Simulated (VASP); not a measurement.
Set up this calculation in VASP 6.6.1, as the native input.

| Property | Result |
| --- | --- |
| Task | single point |
| Functional | PBE |
| Potentials or basis | VASP PAW PBE potentials, release 64 (Be, Zn, O) |
| Cutoff | 520 eV |
| k mesh | 10 × 10 × 10 |
| Occupations | gaussian, width 0.1 eV |
| Spin | no spin polarisation |
| Dipole correction | no |
| k mesh for the DOS | 15 × 15 × 15 |
| Occupations for the DOS | tetrahedron |
| Further INCAR settings | ALGO = Normal; EDIFF = 1e-06 |

Crystal: Be3ZnO.

```
Be Zn O
1.0
     3.57793    0.00000    0.00000
     0.00000    3.57793    0.00000
     0.00000    0.00000    3.57793
Be Zn O
3 1 1
Cartesian
  0.0000 1.7890 1.7890
  1.7890 1.7890 0.0000
  1.7890 0.0000 1.7890
  0.0000 0.0000 0.0000
  1.7890 1.7890 1.7890
```

These files were run (other wordings do the same):

POSCAR

```
Be3ZnO
1.0
    3.5779347355      0.0000000000      0.0000000000
    0.0000000000      3.5779347355      0.0000000000
    0.0000000000      0.0000000000      3.5779347355
Be Zn O
3 1 1
Direct
    0.0000000000      0.5000000000      0.5000000000
    0.5000000000      0.5000000000      0.0000000000
    0.5000000000      0.0000000000      0.5000000000
    0.0000000000      0.0000000000      0.0000000000
    0.5000000000      0.5000000000      0.5000000000
```

INCAR.step1

```
PREC = Accurate
ENCUT = 520
EDIFF = 1E-6
ISMEAR = 0
SIGMA = 0.1
LREAL = False
LASPH = True
NELM = 120
ALGO = Normal
ISIF = 2
LWAVE = False
LCHARG = True
GGA = PE
NBANDS = 20
GGA_COMPAT = False
NEDOS = 2001
LORBIT = 11
```

KPOINTS.step1

```
regular mesh
0
Gamma
  10 10 10
```

INCAR.step2

```
PREC = Accurate
ENCUT = 520
EDIFF = 1E-6
ISMEAR = -5
SIGMA = 0.1
LREAL = False
LASPH = True
NELM = 120
ALGO = Normal
ISIF = 2
LWAVE = False
LCHARG = False
GGA = PE
LORBIT = 11
NEDOS = 2001
ICHARG = 11
GGA_COMPAT = False
```

KPOINTS.step2

```
regular mesh
0
Gamma
  15 15 15
```

Potentials or basis: VASP PAW PBE potentials, release 64 (Be, Zn, O).

The run is started by

```bash
$ cat potpaw_PBE.64/Be/POTCAR potpaw_PBE.64/Zn/POTCAR potpaw_PBE.64/O/POTCAR > POTCAR
$ cp INCAR.step1 INCAR
$ cp KPOINTS.step1 KPOINTS
$ mpirun -np 1 vasp_std > vasp.out
$ cp INCAR.step2 INCAR
$ cp KPOINTS.step2 KPOINTS
$ mpirun -np 1 vasp_std > vasp.out
```

It gave:

The valence electrons inside the program's atomic spheres are Be 0.91; Zn 10.97; O 5.14.

Run time: 82 s on 1 thread of Intel Xeon 8481C, with other jobs on the host, peak memory 0.21 GiB.
